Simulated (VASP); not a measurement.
# Zn2CdS3 (I-4m2) in VASP: notebook

Runs on Zn2CdS3. Level: PBE. Tasks: single point, relaxation of cell and atoms.

All numbers are computed with VASP 6.6.1; they aren't measurements. Logs are shortened: lines on timing, memory, paths and dates and some standing lists are left out, and cuts for length are marked.

## Step 1: The cell of the first run

The structure is tetragonal, space group I-4m2 (No. 119). The conventional cell has a = 3.882 Å, b = 3.882 Å, c = 16.472 Å, α = 90.00°, β = 90.00°, γ = 90.00°. Zn (site symmetry 2mm) has 4 S at 2.38 Å within 3.1 Å. Cd (site symmetry -4m2) has 4 S at 2.38 Å within 3.1 Å. S (site symmetry 2mm) has 2 Cd at 2.38 Å and 2 Zn at 2.38 Å within 3.1 Å. Within 3.1 Å of S (site symmetry -4m2) lie 4 Zn at 2.38 Å.

## Step 2: Single point, PBE

The input, INCAR:

```
PREC = Accurate ; ENCUT = 520
EDIFF = 1E-6 ; ISMEAR = 0
SIGMA = 0.1 ; LREAL = F
LASPH = T ; NELM = 60
ALGO = Normal ; ISIF = 2
LWAVE = F ; LCHARG = F
GGA = PE ; NBANDS = 36
```

The input, KPOINTS:

```
regular mesh
0
Gamma
  6 6 6
```

The input, POSCAR:

```
Zn2CdS3
1.0
   -1.9412111000      1.9412111000      8.2358611800
    1.9412111000     -1.9412111000      8.2358611800
    1.9412111000      1.9412111000     -8.2358611800
Zn Cd S
2 1 3
Direct
    0.4166666700      0.9166666700      0.5000000000
    0.0833333300      0.5833333300      0.5000000000
    0.7500000000      0.2500000000      0.5000000000
    0.6666666700      0.6666666700      0.0000000000
    0.3333333300      0.3333333300      0.0000000000
    0.0000000000      0.0000000000      0.0000000000
```

Potentials or basis: VASP PAW PBE potentials, release 64 (Zn, Cd, S).

On the command line:

```bash
$ cat potpaw_PBE.64/Zn/POTCAR potpaw_PBE.64/Cd/POTCAR potpaw_PBE.64/S/POTCAR > POTCAR
$ mpirun -np 1 vasp_std > vasp.out
```

OUTCAR:

```text
PREC = Accurate
   ENCUT = 520
   EDIFF = 1E-6
   ISMEAR = 0
   LREAL = F
   LASPH = T
   NELM = 60
   ISIF = 2
   GGA = PE

 ion  position               nearest neighbor table
   1  0.417  0.917  0.500-   6 2.38   6 2.38   5 2.38   5 2.38
   2  0.083  0.583  0.500-   6 2.38   6 2.38   4 2.38   4 2.38
   3  0.750  0.250  0.500-   5 2.38   4 2.38   5 2.38   4 2.38
   4  0.667  0.667  0.000-   3 2.38   3 2.38   2 2.38   2 2.38
   5  0.333  0.333  0.000-   3 2.38   3 2.38   1 2.38   1 2.38
   6  0.000  0.000  0.000-   2 2.38   1 2.38   2 2.38   1 2.38

  LATTYP: Found a body centered tetragonal cell.
 ALAT       =     3.8824222000
 C/A-ratio  =     4.2426406793

  Lattice vectors:

 A1 = (  -1.9412111000,   1.9412111000,   8.2358611800)
 A2 = (   1.9412111000,  -1.9412111000,   8.2358611800)
 A3 = (   1.9412111000,   1.9412111000,  -8.2358611800)

Analysis of symmetry for initial positions (statically):
=====================================================================
 Subroutine PRICEL returns:
 Original cell was already a primitive cell.

 Routine SETGRP: Setting up the symmetry group for a
 body centered tetragonal supercell.

 Subroutine GETGRP returns: Found  8 space group operations
 (whereof  8 operations were pure point group operations)
 out of a pool of 16 trial point group operations.

The static configuration has the point symmetry D_2d.

Analysis of symmetry for dynamics (positions and initial velocities):
=====================================================================
 Subroutine PRICEL returns:
 Original cell was already a primitive cell.

 Routine SETGRP: Setting up the symmetry group for a
 body centered tetragonal supercell.

 Subroutine GETGRP returns: Found  8 space group operations
 (whereof  8 operations were pure point group operations)
 out of a pool of 16 trial point group operations.

The dynamic configuration has the point symmetry D_2d.

 Subroutine INISYM returns: Found  8 space group operations
 (whereof  8 operations are pure point group operations),
 and found     1 'primitive' translations

----------------------------------------------------------------------------------------

                                     Primitive cell

  volume of cell :     124.1408

  direct lattice vectors                    reciprocal lattice vectors
    -1.941211100  1.941211100  8.235861180     0.000000000  0.257571163  0.060710105
     1.941211100 -1.941211100  8.235861180     0.257571163  0.000000000  0.060710105
     1.941211100  1.941211100 -8.235861180     0.257571163  0.257571163  0.000000000

  length of vectors
     8.681359942  8.681359942  8.681359942     0.264629214  0.264629214  0.364260632

  position of ions in fractional coordinates (direct lattice)
     0.416666670  0.916666670  0.500000000
     0.083333330  0.583333330  0.500000000
     0.750000000  0.250000000  0.500000000
     0.666666670  0.666666670  0.000000000
     0.333333330  0.333333330  0.000000000
     0.000000000  0.000000000  0.000000000

  ion indices of the primitive-cell ions
   primitive index   ion index
                 1           1
                 2           2
                 3           3
                 4           4
                 5           5
                 6           6

----------------------------------------------------------------------------------------

 KPOINTS: regular mesh

Automatic generation of k-mesh.
 Grid dimensions read from file:
 generate k-points for:    6    6    6

 Generating k-lattice:

  Cartesian coordinates                     Fractional coordinates (reciprocal lattice)
     0.000000000  0.042928527  0.010118351     0.166666667 -0.000000000  0.000000000
     0.042928527  0.000000000  0.010118351    -0.000000000  0.166666667  0.000000000
     0.042928527  0.042928527  0.000000000     0.000000000  0.000000000  0.166666667

  Length of vectors
     0.044104869  0.044104869  0.060710105

  Shift w.r.t. Gamma in fractional coordinates (k-lattice)
     0.000000000  0.000000000  0.000000000

[... 44 lines left out ...]

 number of electron      53.9999997 magnetization

 Free energy of the ion-electron system (eV)
  ---------------------------------------------------
  ext. energy  EPLUGINS =         0.00000000
  ---------------------------------------------------
  free energy    TOTEN  =       -19.26491987 eV

  energy without entropy =      -19.26491987  energy(sigma->0) =      -19.26491987

 E-fermi :   2.6325     XC(G=0):  -9.6162

 val. band max:        2.1643928632   @ k =   0.0000   0.0000   0.0000
 cond. band min:       3.9175751731   @ k =   0.0000   0.0000   0.0000
 fundamental gap:      1.7531823100
 Fermi energy:         2.6325279633

 k-point     1 :       0.0000    0.0000    0.0000
  band No.  band energies     occupation
      1     -10.9773      2.00000
      2     -10.3669      2.00000
      3     -10.0884      2.00000
      4      -5.9010      2.00000
      5      -5.9010      2.00000
      6      -5.7281      2.00000
[... 28 lines left out ...]
     35       8.5673      0.00000
     36      11.1389      0.00000

 k-point     2 :       0.1667   -0.0000    0.0000
  band No.  band energies     occupation
      1     -10.8553      2.00000
      2     -10.3517      2.00000
      3     -10.0368      2.00000
      4      -5.8952      2.00000
      5      -5.8923      2.00000
      6      -5.6035      2.00000
[... 28 lines left out ...]
     35       9.0178      0.00000
     36       9.7728      0.00000

 k-point     3 :       0.3333    0.0000   -0.0000
  band No.  band energies     occupation
      1     -10.5658      2.00000
      2     -10.3074      2.00000
      3      -9.9783      2.00000
      4      -5.8742      2.00000
      5      -5.8126      2.00000
      6      -5.4551      2.00000
[... 28 lines left out ...]
     35       9.2990      0.00000
     36       9.5981      0.00000
[... 742 lines left out ...]
 k-point    23 :      -0.3333   -0.3333    0.1667
  band No.  band energies     occupation
      1     -10.6749      2.00000
      2     -10.4478      2.00000
      3      -9.9354      2.00000
      4      -5.8996      2.00000
      5      -5.8422      2.00000
      6      -5.5390      2.00000
[... 28 lines left out ...]
     35       9.2880      0.00000
     36       9.4144      0.00000

 k-point    24 :      -0.1667   -0.3333    0.1667
  band No.  band energies     occupation
      1     -10.8102      2.00000
      2     -10.4551      2.00000
      3      -9.9797      2.00000
      4      -5.8965      2.00000
      5      -5.8924      2.00000
      6      -5.5987      2.00000
[... 28 lines left out ...]
     35       8.9410      0.00000
     36       9.5404      0.00000

 [... further k-points ...]

------------------------ aborting loop because EDIFF is reached ----------------------------------------

  FORCE on cell =-STRESS in cart. coord.  units (eV):
  Direction    XX          YY          ZZ          XY          YZ          ZX
  --------------------------------------------------------------------------------------
  -------------------------------------------------------------------------------------
  Total        4.7070639      4.7070639      4.6497903      0.0000000      0.0000000      0.0000000
  in kB       60.7499797     60.7499797     60.0107994      0.0000000      0.0000000      0.0000000
  external PRESSURE =      60.5035863 kB  Pullay stress =       0.0000000 kB

 VOLUME and BASIS-vectors are now :
 -----------------------------------------------------------------------------
  energy-cutoff  :      520.00
  volume of cell :      124.14
      direct lattice vectors                 reciprocal lattice vectors
    -1.941211100  1.941211100  8.235861180     0.000000000  0.257571163  0.060710105
     1.941211100 -1.941211100  8.235861180     0.257571163  0.000000000  0.060710105
     1.941211100  1.941211100 -8.235861180     0.257571163  0.257571163  0.000000000

 POSITION                                       TOTAL-FORCE (eV/Angst)
 -----------------------------------------------------------------------------------
      1.94121     -0.00000      6.86322         0.000000     -0.000000      0.077442
      1.94121     -0.00000      1.37264         0.000000     -0.000000     -0.077442
      0.00000      1.94121      4.11793         0.000000     -0.000000      0.000000
      0.00000      0.00000     10.98115        -0.000000      0.000000     -1.971708
      0.00000      0.00000      5.49057        -0.000000      0.000000      1.971708
      0.00000      0.00000      0.00000         0.000000     -0.000000     -0.000000
 -----------------------------------------------------------------------------------
    total drift:                               -0.000000      0.000000      0.000000

  FREE ENERGIE OF THE ION-ELECTRON SYSTEM (eV)
  ---------------------------------------------------
  free  energy   TOTEN  =       -19.2649198701 eV

  energy  without entropy=      -19.2649198701  energy(sigma->0) =      -19.26491987
```

Wall time 8.7 min (1 thread of Intel Xeon Platinum 8559C (Emerald Rapids), shared host); peak memory 0.69 GiB.

Results:

```yaml
Free_energy: -19.2649 eV
Pressure: 6.1 GPa
Largest_force: 1.972 eV/Å
Band_gap_on_the_k_mesh: 1.75 eV
```

Forces on the atoms (eV/Å):
```
Zn   0.000  0.000  0.077
Zn   0.000  0.000 -0.077
Cd   0.000  0.000  0.000
S    0.000  0.000 -1.972
S    0.000  0.000  1.972
S    0.000  0.000  0.000
```

Caveat: the cell stands under pressure; forces of over 1 eV/Å act on the atoms, so gaps and moduli don't describe the material at rest. A k mesh can miss the band edges.

## Step 3: Single point, PBE

This run uses another cell than the first one, of 21.98 Å³/atom.

The input, INCAR:

```
SYSTEM = Zn2CdS3
ALGO = Normal
EDIFF = 1E-6
ENCUT = 520
GGA = PE
ISIF = 2
ISMEAR = 0
LASPH = .TRUE.
LCHARG = .FALSE.
LREAL = .FALSE.
LWAVE = .FALSE.
NBANDS = 36
NELM = 80
PREC = Accurate
SIGMA = 0.1
```

The input, KPOINTS:

```
k-points
0
G
  6 6 6
  0 0 0
```

The input, POSCAR:

```
Zn2CdS3
1.0
   -1.9721813519      1.9721813519      8.4779023854
    1.9721813519     -1.9721813519      8.4779023854
    1.9721813519      1.9721813519     -8.4779023854
Zn Cd S
2 1 3
Direct
    0.4220167493      0.9220167493      0.5000000000
    0.0779832507      0.5779832507      0.5000000000
    0.7500000000      0.2500000000      0.5000000000
    0.6553844398      0.6553844398      0.0000000000
    0.3446155602      0.3446155602      0.0000000000
    0.0000000000      0.0000000000      0.0000000000
```

Potentials or basis: VASP PAW PBE potentials, release 64 (Zn, Cd, S).

On the command line:

```bash
$ cat potpaw_PBE.64/Zn/POTCAR potpaw_PBE.64/Cd/POTCAR potpaw_PBE.64/S/POTCAR > POTCAR
$ mpirun -np 1 vasp_std > vasp.out
```

Run time: 10 min. Hardware: 1 thread of Intel Xeon Platinum 8559C (Emerald Rapids), shared host; peak memory 0.72 GiB.

Results (log left out):

| Item | Value |
| --- | --- |
| Free energy | -19.7620 eV |
| Pressure | 0.2 GPa |
| Largest force | 0.022 eV/Å |
| Band gap on the k mesh | 1.54 eV |

Forces in eV/Å, atoms in the order of the input:
```
Zn   0.000  0.000  0.005
Zn   0.000  0.000 -0.005
Cd   0.000  0.000  0.000
S    0.000  0.000 -0.022
S    0.000  0.000  0.022
S    0.000  0.000  0.000
```

Levels at points of the mesh, in eV from the valence-band top:
```tsv
k point	band 23	band 24	band 25	band 26	band 27	band 28	band 29	band 30	band 31	band 32
(0.00, 0.00, 0.00)	-1.40	-1.40	-0.11	0.00	0.00	1.54	3.85	4.02	4.21	4.64
(0.50, 0.00, 0.00)	-1.71	-0.98	-0.97	-0.81	-0.52	3.04	4.05	4.10	6.02	6.66
(0.50, 0.50, 0.00)	-2.38	-2.34	-2.29	-2.01	-2.00	3.47	4.05	4.68	4.89	5.10
(0.50, 0.50, 0.50)	-1.58	-0.75	-0.75	-0.44	-0.44	3.11	3.21	3.68	4.06	5.39
```

## Step 4: Relaxation of cell and atoms, PBE

The input, INCAR:

```
SYSTEM = Zn2CdS3
PREC = Accurate ; ENCUT = 600
EDIFF = 1E-6 ; ISMEAR = 0
SIGMA = 0.1 ; LREAL = .FALSE.
LASPH = .TRUE. ; NELM = 100
ALGO = Normal ; ISIF = 3
LWAVE = .FALSE. ; LCHARG = .FALSE.
GGA = PE ; IBRION = 2
NSW = 90 ; EDIFFG = -0.04
```

The input, KPOINTS:

```
regular mesh
0
G
  6 6 6
  0 0 0
```

The input, POSCAR:

```
Zn2CdS3
1.0
   -1.9412111000      1.9412111000      8.2358611800
    1.9412111000     -1.9412111000      8.2358611800
    1.9412111000      1.9412111000     -8.2358611800
Zn Cd S
2 1 3
Direct
    0.4166666700      0.9166666700      0.5000000000
    0.0833333300      0.5833333300      0.5000000000
    0.7500000000      0.2500000000      0.5000000000
    0.6666666700      0.6666666700      0.0000000000
    0.3333333300      0.3333333300      0.0000000000
    0.0000000000      0.0000000000      0.0000000000
```

On the command line:

```bash
$ cat potpaw_PBE.64/Zn/POTCAR potpaw_PBE.64/Cd/POTCAR potpaw_PBE.64/S/POTCAR > POTCAR
$ mpirun -np 1 vasp_std > vasp.out
```

Wall time 54 min (1 thread of Intel Xeon Platinum 8559C (Emerald Rapids), shared host); peak memory 0.84 GiB.

Results (log left out):

* Free energy: -19.7598 eV
* Relaxed volume: 21.99 Å³/atom
* Relaxed cell: a = 8.915 Å, b = 8.915 Å, c = 8.915 Å, α = 154.42°, β = 154.42°, γ = 36.49°
* Space group after relaxing (to 0.1 Å): I-4m2 (No. 119)
* Energy gained by relaxing: 82.5 meV/atom
* Ionic steps: 8
* Pressure after relaxing: 0.2 GPa
* Largest force after relaxing: 0.012 eV/Å
* Band gap on the k mesh: 1.54 eV

Forces in eV/Å, atoms in the order of the input:
```
Zn   0.000  0.000 -0.011
Zn   0.000  0.000  0.011
Cd   0.000  0.000  0.000
S    0.000  0.000  0.012
S    0.000  0.000 -0.012
S    0.000  0.000  0.000
```

Stress tensor (GPa, compression positive):
```
0.13 0.00 0.00
0.00 0.13 0.00
0.00 0.00 0.21
```

Step by step:
```csv
step,energy change (eV),largest force (eV/Å),pressure (GPa),volume (Å³)
1,0.0000,1.9717,6.03,124.14
2,-0.3573,0.5334,-2.32,138.66
3,-0.3657,0.6942,-1.39,136.52
4,-0.4366,0.3771,-0.69,134.23
5,-0.4715,0.4186,0.60,131.24
6,-0.4908,0.1899,0.03,132.26
7,-0.4938,0.0864,-0.27,132.83
8,-0.4949,0.0119,0.16,131.93
```

Final structure:
```
Zn Cd S
1.0
    -1.97362    1.97362    8.46731
     1.97362   -1.97362    8.46731
     1.97362    1.97362   -8.46731
Zn Cd S
2 1 3
Direct
  0.42226 0.92226 0.50000
  0.07774 0.57774 0.50000
  0.75000 0.25000 0.50000
  0.65507 0.65507 0.00000
  0.34493 0.34493 0.00000
  0.00000 0.00000 0.00000
```

Levels at points of the mesh, in eV from the valence-band top:
```tsv
k point	band 25	band 26	band 27	band 28	band 29	band 30
(0.00, 0.00, 0.00)	-0.11	0.00	0.00	1.54	3.85	4.00
(0.50, 0.00, 0.00)	-0.98	-0.81	-0.52	3.04	4.04	4.09
(0.50, 0.50, 0.00)	-2.28	-2.00	-1.99	3.48	4.04	4.68
(0.50, 0.50, 0.50)	-0.75	-0.44	-0.44	3.11	3.21	3.68
```

## Step 5: Relaxation of cell and atoms, PBE

This run uses another cell than the first one, of 21.98 Å³/atom.

The input, INCAR:

```
SYSTEM = Zn2CdS3
PREC = Accurate ; ENCUT = 600
EDIFF = 1E-6 ; ISMEAR = 0
SIGMA = 0.02 ; LREAL = .False.
LASPH = .True. ; NELM = 60
ALGO = Normal ; ISIF = 3
LWAVE = .False. ; LCHARG = .False.
GGA = PE ; IBRION = 2
NSW = 100 ; EDIFFG = -0.01
KPAR = 4
```

The input, KPOINTS:

```
Automatic mesh
0
Gamma
  10 10 10
  0 0 0
```

The input, POSCAR:

```
Zn2CdS3
1.0
   -1.9721813519      1.9721813519      8.4779023854
    1.9721813519     -1.9721813519      8.4779023854
    1.9721813519      1.9721813519     -8.4779023854
Zn Cd S
2 1 3
Direct
    0.4220167493      0.9220167493      0.5000000000
    0.0779832507      0.5779832507      0.5000000000
    0.7500000000      0.2500000000      0.5000000000
    0.6553844398      0.6553844398      0.0000000000
    0.3446155602      0.3446155602      0.0000000000
    0.0000000000      0.0000000000      0.0000000000
```

On the command line:

```bash
$ cat potpaw_PBE.64/Zn/POTCAR potpaw_PBE.64/Cd/POTCAR potpaw_PBE.64/S/POTCAR > POTCAR
$ mpirun -np 4 vasp_std > vasp.out
```

It took 26 min on 4 MPI ranks of Oxide Virtual Turin-like, shared host; peak memory 1.2 GiB.

The run converged. Its results:

| Quantity | Value |
| --- | --- |
| Free energy | -19.7649 eV |
| Relaxed volume | 22.05 Å³/atom |
| Relaxed cell | a = 8.936 Å, b = 8.936 Å, c = 8.936 Å, α = 154.48°, β = 154.48°, γ = 36.40° |
| Space group after relaxing (to 0.1 Å) | I-4m2 (No. 119) |
| Energy gained by relaxing | 0.0 meV/atom |
| Ionic steps | 5 |
| Pressure after relaxing | 0.0 GPa |
| Largest force after relaxing | 0.008 eV/Å |
| Band gap on the k mesh | 1.53 eV |

Forces on the atoms (eV/Å):
```
Zn   0.000  0.000  0.005
Zn   0.000  0.000 -0.005
Cd   0.000  0.000  0.000
S    0.000  0.000 -0.008
S    0.000  0.000  0.008
S    0.000  0.000  0.000
```

The path:
```csv
step,energy change (eV),largest force (eV/Å),pressure (GPa),volume (Å³)
1,0.0000,0.0226,0.20,131.90
2,-0.0002,0.0091,-0.07,132.43
3,-0.0003,0.0125,-0.02,132.30
4,-0.0003,0.0129,0.00,132.29
5,-0.0003,0.0082,0.00,132.29
```

Final structure:
```yaml
crystal:
  lattice:
    - [-1.97375, 1.97375, 8.48927]
    - [1.97375, -1.97375, 8.48927]
    - [1.97375, 1.97375, -8.48927]
  atoms:
    - { symbol: Zn, position: [0.42204, 0.92204, 0.50000] }
    - { symbol: Zn, position: [0.07796, 0.57796, 0.50000] }
    - { symbol: Cd, position: [0.75000, 0.25000, 0.50000] }
    - { symbol: S, position: [0.65530, 0.65530, 0.00000] }
    - { symbol: S, position: [0.34470, 0.34470, 0.00000] }
    - { symbol: S, position: [0.00000, 0.00000, 0.00000] }
```

Levels at points of the mesh, in eV from the valence-band top:
| k point | band 25 | band 26 | band 27 | band 28 | band 29 | band 30 |
| --- | --- | --- | --- | --- | --- | --- |
| (0.00, 0.00, 0.00) | -0.11 | 0.00 | 0.00 | 1.53 | 3.86 | 4.02 |
| (0.50, 0.00, 0.00) | -0.97 | -0.81 | -0.52 | 3.04 | 4.04 | 4.09 |
| (0.50, 0.50, 0.00) | -2.28 | -2.00 | -1.99 | 3.48 | 4.04 | 4.68 |
| (0.50, 0.50, 0.50) | -0.74 | -0.44 | -0.44 | 3.10 | 3.20 | 3.68 |

## Step 6: The runs side by side

| task | cell | k mesh | cutoff (eV) | smearing | gap on the mesh (eV) | pressure (GPa) | relaxed volume (Å³/atom) | largest force (eV/Å) |
| --- | --- | --- | --- | --- | --- | --- | --- | --- |
| single point | a = 8.681 Å, angles 154.2, 154.2, 36.9°, 6 atoms, atomic positions A | 6 × 6 × 6 | 520 | gaussian 0.1 eV | 1.75 | 6.1 | - | 1.97 |
| single point | a = 8.925 Å, angles 154.5, 154.5, 36.4°, 6 atoms, atomic positions B | 6 × 6 × 6 | 520 | gaussian 0.1 eV | 1.54 | 0.2 | - | 0.02 |
| relaxation of cell and atoms | relaxed from a = 8.681 Å, angles 154.2, 154.2, 36.9°, 6 atoms, atomic positions A | 6 × 6 × 6 | 600 | gaussian 0.1 eV | 1.54 | 0.2 | 21.99 | 0.01 |
| relaxation of cell and atoms | relaxed from a = 8.925 Å, angles 154.5, 154.5, 36.4°, 6 atoms, atomic positions B | 10 × 10 × 10 | 600 | gaussian 0.02 eV | 1.53 | 0.0 | 22.05 | 0.01 |

Alike in all rows: level PBE; potentials or basis VASP PAW PBE potentials, release 64 (Zn, Cd, S); no spin polarisation.

Caveats: the cell stands under pressure (at least some runs); forces of over 1 eV/Å act on the atoms, so gaps and moduli don't describe the material at rest (at least some runs).

Absolute energies hang on the potentials; compare differences alone.
